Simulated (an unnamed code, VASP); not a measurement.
# Two plane-wave programs on Be3Zn2Se5

Contents of INCAR:

```
ALGO = Normal ; EDIFF = 1E-6
ENCUT = 520 ; GGA = PE
ISIF = 2 ; ISMEAR = 0
LASPH = T ; LCHARG = T
LELF = T ; LREAL = F
LVHAR = T ; LWAVE = F
NBANDS = 41 ; NELM = 80
PREC = Accurate ; SIGMA = 0.1
```

KPOINTS

```
k-points
0
Gamma
  6 6 6
```

File POSCAR:

```
Be3Zn2Se5
1.0
   -1.8945352600      1.8945352600     13.3963873300
    1.8945352600     -1.8945352600     13.3963873300
    1.8945352600      1.8945352600    -13.3963873300
Be Zn Se
3 2 5
Direct
    0.5000000000      0.5000000000      0.0000000000
    0.7000000000      0.7000000000      0.0000000000
    0.3000000000      0.3000000000      0.0000000000
    0.9000000000      0.9000000000      0.0000000000
    0.1000000000      0.1000000000      0.0000000000
    0.4500000000      0.9500000000      0.5000000000
    0.0500000000      0.5500000000      0.5000000000
    0.6500000000      0.1500000000      0.5000000000
    0.2500000000      0.7500000000      0.5000000000
    0.8500000000      0.3500000000      0.5000000000
```

Input for the unnamed code:

```yaml
crystal:
  lattice:
    - [-1.89453526, 1.89453526, 13.39638733]
    - [1.89453526, -1.89453526, 13.39638733]
    - [1.89453526, 1.89453526, -13.39638733]
  atoms:
    - { symbol: Be, position: [0.5, 0.5, 0.0] }
    - { symbol: Be, position: [0.7, 0.7, 0.0] }
    - { symbol: Be, position: [0.3, 0.3, 0.0] }
    - { symbol: Zn, position: [0.9, 0.9, 0.0] }
    - { symbol: Zn, position: [0.1, 0.1, 0.0] }
    - { symbol: Se, position: [0.45, 0.95, 0.5] }
    - { symbol: Se, position: [0.05, 0.55, 0.5] }
    - { symbol: Se, position: [0.65, 0.15, 0.5] }
    - { symbol: Se, position: [0.25, 0.75, 0.5] }
    - { symbol: Se, position: [0.85, 0.35, 0.5] }
basis:
  ecutwfc: 420
kpoints:
  mp_grid: { grid: [6, 6, 6] }
hamiltonian:
  xc: pbe
scf:
  occupations: { method: gaussian, width: 0.1 }
  lower_state_search: "off"
output:
  forces: true
  stress: true
  eigenvalues: true
```

Alike in both runs: task single point; functional PBE; k mesh 6 × 6 × 6; occupations gaussian, width 0.1 eV; no spin polarisation.

```csv
,VASP,unnamed code
version,VASP 6.6.1,unnamed code
potentials or method,"VASP PAW PBE potentials, release 64 (Be, Zn, Se)","scalar-relativistic, plane waves, PAW"
plane-wave cutoff (eV),520,420
valence electrons in the cell,60,110
```

The unnamed code gave:

```
gap on the k mesh at the Fermi level (eV)                     : 2.66
least direct gap on the mesh (eV)                             : 2.78
pressure (GPa)                                                : 3.4
traceless stress, the component that is largest in VASP (GPa) : -0.06
rms of the force components (eV/Å)                            : 0.744
```

**Question.** Estimate VASP's values.

**Answer.** gap on the k mesh at the Fermi level (eV): 2.65; least direct gap on the mesh (eV): 2.77; pressure (GPa): 3.7; traceless stress, the component that is largest in VASP (GPa): -0.06; rms of the force components (eV/Å): 0.754.

Atom by atom the forces differ by 0.010 eV/Å (rms over components). With one functional, cell and mesh, what is left measures potentials, basis and numerics. VASP's potentials hold 60 valence electrons a cell and the unnamed code's 110, so a difference there can come from the potentials and not from the codes.

Time and hardware:

|  | unnamed code | VASP |
| --- | --- | --- |
| wall time | 17 s | not given |
| run on | 4 threads | 1 core |
| processor | Intel Xeon at 2.5 GHz (Skylake/Cascade Lake) | AMD EPYC 7R13 |
| launch command | `dft run input.yaml --threads 4 --pin off --max-ram 8192MiB --backend cpu --events-out ev --progress --plain --runs-dir out` | `mpirun -np 1 vasp_std > vasp.out` |

Each time is that of a single run on a host shared with other jobs, which can slow it. A time includes anything else that the run computed. The unnamed code was a development build.
